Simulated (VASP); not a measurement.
A run of VASP 6.6.1 is set up as follows.

File INCAR:

```
  ALGO = Normal
  EDIFF = 1E-7
  ENCUT = 520
  GGA = PE
  ISIF = 2
  ISMEAR = -1
  LASPH = True
  LCHARG = False
  LREAL = False
  LWAVE = False
  NBANDS = 14
  NELM = 100
  PREC = Accurate
  SIGMA = 0.08
```

The input KPOINTS:

```
k-points
0
Gamma
  14 14 14
```

POSCAR

```
Rh
1.0
    2.5528589342      0.0000000000      0.0000000000
    0.0000000000      2.5528589342      0.0000000000
    0.0000000000      0.0000000000      2.5528589342
Rh
1
Direct
    0.0000000000      0.0000000000      0.0000000000
```

Potentials or basis: VASP PAW PBE potentials, release 64 (Rh_pv).

Run with:

```sh
$ cat potpaw_PBE.64/Rh_pv/POTCAR > POTCAR
$ mpirun -np 1 vasp_std > vasp.out
```

What does it give for the pressure?

-3.4 GPa.

Time and hardware: the PBE single point behind this took 13 s of wall time on one MPI rank of Intel Xeon 6975P-C. The host was shared with other jobs.
